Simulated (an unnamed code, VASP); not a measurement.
**Na in VASP and in the unnamed code**

The input POSCAR:

```
Na
1.0
   -2.1125000000      2.1125000000      2.1125000000
    2.1125000000     -2.1125000000      2.1125000000
    2.1125000000      2.1125000000     -2.1125000000
Na
1
Direct
    0.0000000000      0.0000000000      0.0000000000
```

Contents of INCAR.step1:

```
PREC = Accurate ; ENCUT = 600
ISMEAR = -1 ; SIGMA = 0.1
LREAL = F ; LASPH = T
NELM = 100 ; GGA = PE
ALGO = Normal ; EDIFF = 1E-4
LWAVE = T ; LCHARG = F
```

INCAR.step2

```
PREC = Accurate ; ENCUT = 600
EDIFF = 1E-6 ; ISMEAR = -1
SIGMA = 0.1 ; LREAL = F
LASPH = T ; NELM = 100
ALGO = Normal ; ISIF = 3
LWAVE = F ; LCHARG = F
METAGGA = R2SCAN ; LMIXTAU = T
IBRION = 2 ; NSW = 80
EDIFFG = -0.01 ; ISTART = 1
```

The input KPOINTS:

```
Automatic mesh
0
Gamma
  11 11 11
```

Input for the unnamed code:

```yaml
crystal:
  lattice:
    - [-2.1125, 2.1125, 2.1125]
    - [2.1125, -2.1125, 2.1125]
    - [2.1125, 2.1125, -2.1125]
  atoms:
    - { symbol: Na, position: [0.0, 0.0, 0.0] }
hamiltonian:
  xc: r2scan
  pseudopotentials:
    kind: paw
    paw:
      Na: "pseudopotentials/Na.paw"
basis:
  ecutwfc: 500
  fft_grid_basis: typed
kpoints:
  mp_grid: { grid: [11, 11, 11], shift: [0, 0, 0] }
magnetization:
  spin_polarized: false
scf:
  occupations: { method: fermi_dirac, width: 0.1 }
relax:
  max_steps: 60
  f_tol: 0.01
  cell: {}
```

Alike in both runs: task relaxation of cell and atoms; functional r2SCAN; k mesh 11 × 11 × 11; occupations fermi-dirac, width 0.1 eV; no spin polarisation.

```csv
,VASP,unnamed code
version,VASP 6.6.1,unnamed code
potentials or method,"VASP PAW PBE potentials, release 64 (Na_pv)","plane waves (500 eV) with PAW, scalar-relativistic"
plane-wave cutoff (eV),600,500
valence electrons in the cell,7,9
```

|  | VASP | unnamed code | unnamed code less VASP |
| --- | --- | --- | --- |
| relaxed volume (Å³/atom) | 37.71 | 37.71 | 0.000 |
| relaxed length of the cell vector where the two differ most in proportion (Å) | 3.659 | 3.659 | 0.0000 |

VASP's potentials were made for PBE, not for r2SCAN. VASP's potentials hold 7 valence electrons a cell and the unnamed code's 9, so a difference there can come from the potentials and not from the codes.

Noted on VASP's run: the relaxation stopped at its first step, so nothing moved.
